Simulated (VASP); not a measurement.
Set up this calculation in VASP 6.6.1, as the native input.

- Task: single point
- Functional: PBE
- Potentials or basis: VASP PAW PBE potentials, release 64 (Ac, S)
- Cutoff: 500 eV
- k mesh: 8 × 8 × 8
- Occupations: gaussian, width 0.05 eV
- Spin: no spin polarisation
- Dipole correction: no
- Further INCAR settings: ALGO = Normal; EDIFF = 1e-06; NBANDS = 18

The structure of AcS2 lies in POSCAR:

```
AcS2
1.0
    0.0000000000      3.6064757172      3.6064757172
    3.6064757172      0.0000000000      3.6064757172
    3.6064757172      3.6064757172      0.0000000000
Ac S
1 2
Direct
    0.0000000000      0.0000000000      0.0000000000
    0.2500000000      0.2500000000      0.2500000000
    0.7500000000      0.7500000000      0.7500000000
```

The input as run:

INCAR

```
SYSTEM = AcS2
PREC = Accurate ; ENCUT = 500
EDIFF = 1E-6 ; ISMEAR = 0
SIGMA = 0.05 ; LREAL = .False.
LASPH = .True. ; NELM = 200
ALGO = Normal ; ISIF = 2
LWAVE = .False. ; LCHARG = .False.
GGA = PE ; NBANDS = 18
GGA_COMPAT = .False. ; LMAXMIX = 6
```

KPOINTS

```
Automatic mesh
0
Gamma
  8 8 8
  0 0 0
```

Potentials or basis: VASP PAW PBE potentials, release 64 (Ac, S).

Launch:

```sh
$ cat potpaw_PBE.64/Ac/POTCAR potpaw_PBE.64/S/POTCAR > POTCAR
$ mpirun -np 1 vasp_std > vasp.out
```

It gave:

The pressure is -3.2 GPa. The band gap on the k mesh is zero (an odd number of electrons rules out a gap without spin polarisation).

Caveat: the cell stands under tension; spin-orbit coupling is left out, which moves the levels of the heavy elements; an odd number of electrons without spin polarisation forces a metal; a magnetic or distorted state may lie lower.

Run time: 110 s on 1 thread of Intel Xeon 8259CL, with other jobs on the host, peak memory 0.24 GiB.
